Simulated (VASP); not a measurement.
Runs of VASP 6.6.1 on HfO2. The structure is that of space group Fm-3m (No. 225), or close to it. The cells are those of the table. 

```tsv
task	cell	cutoff (eV)	gap on the mesh (eV)	pressure (GPa)
electric field gradients	a = 3.605 Å, angles 60.0°, 3 atoms	520	3.55	-17.2
electric field gradients	a = 3.568 Å, angles 60.0°, 3 atoms	520	(a)	-10.2
single point	a = 3.688 Å, angles 60.0°, 3 atoms	600	3.37	(b)
electric field gradients	a = 3.641 Å, angles 60.0°, 3 atoms	520	3.47	-23.2
electric field gradients	a = 3.688 Å, angles 60.0°, 3 atoms	520	3.37	(c)
single point	a = 3.605 Å, angles 60.0°, 3 atoms	600	3.55	-17.5
single point	a = 3.641 Å, angles 60.0°, 3 atoms	600	3.47	-23.4
```

Alike in all rows: level LDA; potentials or basis VASP PAW LDA potentials, release 64 (Hf_pv, O); no spin polarisation; k mesh 8 × 8 × 8; smearing fermi-dirac 0.01 eV.

Q: Estimate the missing entries.

A: (a) 3.63; (b) -29.9; (c) -29.6.

Caveats: the cell stands under tension; spin-orbit coupling is left out, which moves the levels of the heavy elements.

A k mesh can miss the band edges, and the runs leave out spin-orbit coupling on Hf.

Run times: 7 timed runs behind this (inputs of 3 atoms) took 16 to 23 s of wall time each (median 19 s), on one MPI rank of Intel Xeon Platinum 8259CL (Skylake/Cascade Lake). Launch command: `mpirun -np 1 vasp_std > vasp.out`. The hosts were shared with other jobs, which can slow a run.
